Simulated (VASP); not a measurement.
BeTeS4, 6 atoms in the cell. Symmetry: I222, No. 23, orthorhombic system. The conventional cell has a = 5.819 Å, b = 6.370 Å, c = 10.034 Å, α = 90.00°, β = 90.00°, γ = 90.00°. Within 3.0 Å of Be (site symmetry 222) lie 4 S at 2.14 Å and 2 Te at 2.91 Å. Within 3.1 Å of Te (site symmetry 222) lie 4 S at 2.33 Å and 2 Be at 2.91 Å. S (site symmetry 1) has 1 Be at 2.14 Å and 1 Te at 2.33 Å within 2.8 Å. The cell was built from a structure type or drawn by symmetry, and may not be a known phase.

- Program: VASP 6.6.1
- Task: single point
- Functional: PBE
- Potentials or basis: VASP PAW PBE potentials, release 64 (Be, Te, S)
- Cutoff: 600 eV
- k mesh: 3 × 3 × 3
- Occupations: gaussian, width 0.15 eV
- Spin: no spin polarisation
- Dipole correction: no
- Further INCAR settings: ALGO = Normal; EDIFF = 1e-06; NBANDS = 25

Potentials or basis: VASP PAW PBE potentials, release 64 (Be, Te, S).

Command:

```console
$ cat potpaw_PBE.64/Be/POTCAR potpaw_PBE.64/Te/POTCAR potpaw_PBE.64/S/POTCAR > POTCAR
$ mpirun -np 1 vasp_std > vasp.out
```

Hardware: 1 thread of Intel(R) Xeon(R) 6975P-C (Granite Rapids) (shared host).

Task: How long does it take, and how much memory?

Result: Run time: 46 s on 1 thread of Intel(R) Xeon(R) 6975P-C (Granite Rapids), with other jobs on the host, peak memory 0.41 GiB. Counts: scf iterations 15, k points 8.
